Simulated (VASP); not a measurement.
# Al5In3Sb5As3 (an interface model) in VASP: further runs, part 2 of 2

VASP 6.6.1. The steps go on from the part before.

**3. Single point, PBEsol**

The input, INCAR:

```
PREC     = Accurate       # precision mode
ENCUT    = 400            # plane-wave cutoff, eV
EDIFF    = 1E-6           # SCF threshold, eV
ISMEAR   = -1             # smearing method
SIGMA    = 0.05           # smearing width, eV
LREAL    = False          # projectors in reciprocal space
LASPH    = True           # aspherical terms in the spheres
NELM     = 120            # most SCF steps
ALGO     = Normal         # electronic algorithm
ISIF     = 2              # what is computed and relaxed
LWAVE    = False          # write WAVECAR
LCHARG   = False          # write CHGCAR
GGA      = PS             # functional
NBANDS   = 61             # bands
GGA_COMPAT= False
```

The input, KPOINTS:

```
Automatic mesh
0
Gamma
  6 6 1
```

The input, POSCAR:

```
Al5In3Sb5As3
1.0
    3.0436690000      3.0436690000      0.0000000000
   -3.0436690000      3.0436690000      0.0000000000
    0.0000000000      0.0000000000     24.6552040000
In Al As Sb
3 5 3 5
Direct
    0.0000000000      0.0000000000      0.0000000000
    0.0000000000      0.0000000000      0.2468990000
    0.5000000000      0.5000000000      0.1234490000
    0.0000000000      0.0000000000      0.4962780000
    0.0000000000      0.0000000000      0.7481390000
    0.5000000000      0.5000000000      0.3703480000
    0.5000000000      0.5000000000      0.6222090000
    0.5000000000      0.5000000000      0.8740700000
    0.5000000000      0.0000000000      0.0617250000
    0.5000000000      0.0000000000      0.3086230000
    0.0000000000      0.5000000000      0.1851740000
    0.5000000000      0.0000000000      0.5592440000
    0.5000000000      0.0000000000      0.8111040000
    0.0000000000      0.5000000000      0.4333130000
    0.0000000000      0.5000000000      0.6851740000
    0.0000000000      0.5000000000      0.9370350000
```

Potentials or basis: VASP PAW PBE potentials, release 64 (In_d, Al, As, Sb).

Launch:

```sh
cat potpaw_PBE.64/In_d/POTCAR potpaw_PBE.64/Al/POTCAR potpaw_PBE.64/As/POTCAR potpaw_PBE.64/Sb/POTCAR > POTCAR
mpirun -np 1 vasp_std > vasp.out
```

OUTCAR:

```text
PREC = Accurate
   ENCUT = 400
   EDIFF = 1E-6
   ISMEAR = -1
   LREAL = False
   LASPH = True
   NELM = 120
   ISIF = 2
   GGA = PS

 ion  position               nearest neighbor table
   1  0.000  0.000  0.000-   9 2.64   9 2.64  16 2.65  16 2.65
   2  0.000  0.000  0.247-  10 2.64  10 2.64  11 2.64  11 2.64
   3  0.500  0.500  0.123-   9 2.64   9 2.64  11 2.64  11 2.64
   4  0.000  0.000  0.496-  14 2.65  14 2.65  12 2.65  12 2.65
   5  0.000  0.000  0.748-  13 2.65  15 2.65  15 2.65  13 2.65
   6  0.500  0.500  0.370-  10 2.64  10 2.64  14 2.65  14 2.65
[... 8 lines left out ...]
  15  0.000  0.500  0.685-   5 2.65   5 2.65   7 2.65   7 2.65
[... 1210 lines left out ...]
  Total        2.9494522      2.9494522      1.0182197     -0.4095945      0.0000000      0.0000000
  in kB       10.3447143     10.3447143      3.5712366     -1.4365849      0.0000000      0.0000000
  external PRESSURE =       8.0868884 kB  Pullay stress =       0.0000000 kB

 VOLUME and BASIS-vectors are now :
 -----------------------------------------------------------------------------
  energy-cutoff  :      400.00
  volume of cell :      456.81
      direct lattice vectors                 reciprocal lattice vectors
     3.043669000  3.043669000  0.000000000     0.164275419  0.164275419  0.000000000
    -3.043669000  3.043669000  0.000000000    -0.164275419  0.164275419  0.000000000
     0.000000000  0.000000000 24.655204000     0.000000000  0.000000000  0.040559389

 POSITION                                       TOTAL-FORCE (eV/Angst)
 -----------------------------------------------------------------------------------
      0.00000      0.00000      0.00000         0.000000      0.000000      1.171761
      0.00000      0.00000      6.08735         0.000000      0.000000      0.026805
      0.00000      3.04367      3.04366         0.000000      0.000000      0.016560
      0.00000      0.00000     12.23584         0.000000      0.000000     -0.011485
      0.00000      0.00000     18.44552         0.000000      0.000000      0.001471
      0.00000      3.04367      9.13101         0.000000      0.000000     -1.001986
[... 8 lines left out ...]
     -1.52183      1.52183     16.89310         0.000000      0.000000     -0.001001
     -1.52183      1.52183     23.10279         0.000000      0.000000     -1.195142
 -----------------------------------------------------------------------------------
    total drift:                               -0.000000      0.000000      0.000366

  FREE ENERGIE OF THE ION-ELECTRON SYSTEM (eV)
  ---------------------------------------------------
  free  energy   TOTEN  =       -69.5630480334 eV

  energy  without entropy=      -69.5629392002  energy(sigma->0) =      -69.56299362
```

stdout:

```text
POSCAR found type information on POSCAR InAlAsSb
 POSCAR found :  4 types and      16 ions
 scaLAPACK will be used
 -----------------------------------------------------------------------------
|                                                                             |
|                                                                             |
|     You enforced a specific xc type in the INCAR file but a different       |
|     I HOPE YOU KNOW WHAT YOU ARE DOING!                                     |
|                                                                             |
 -----------------------------------------------------------------------------

 LDA part: xc-table for (Slater+PW92), standard interpolation
 POSCAR, INCAR and KPOINTS ok, starting setup
 FFT: planning ... GRIDC
 FFT: planning ... GRID_SOFT
 FFT: planning ... GRID
 WAVECAR not read
 entering main loop
```

It took 10 min on 1 thread of Oxide Virtual Turin-like, shared host; peak memory 0.49 GiB.

Results:

- Free energy: -69.5630 eV
- Pressure: 0.8 GPa
- Largest force: 1.195 eV/Å
- Band gap on the k mesh: 0.64 eV

Forces in eV/Å, atoms in the order of the input:
```
In   0.000  0.000  1.172
In   0.000  0.000  0.027
In   0.000  0.000  0.017
Al   0.000  0.000 -0.011
Al   0.000  0.000  0.001
Al   0.000  0.000 -1.002
Al   0.000  0.000 -0.001
Al   0.000  0.000  0.001
As   0.000  0.000  0.065
As   0.000  0.000  0.998
As   0.000  0.000 -0.005
Sb   0.000  0.000  0.002
Sb   0.000  0.000 -0.002
Sb   0.000  0.000 -0.064
Sb   0.000  0.000 -0.001
Sb   0.000  0.000 -1.195
```

Levels at points of the mesh, in eV from the valence-band top:
```tsv
k point	band 45	band 46	band 47	band 48	band 49	band 50
(0.00, 0.00, 0.00)	-0.10	-0.04	0.00	0.64	1.13	1.24
(0.50, 0.00, 0.00)	-0.96	-0.94	-0.77	0.95	1.14	1.84
(0.00, 0.50, 0.00)	-0.96	-0.95	-0.92	0.92	1.17	1.85
(0.50, 0.50, 0.00)	-2.32	-2.32	-2.32	1.06	1.15	1.40
```

Caveat: semilocal functionals underestimate gaps, and a narrow one can read as zero; the PAW data sets were made with another functional, which shifts forces and pressure a little; spin-orbit coupling is left out, which moves the levels of the heavy elements.
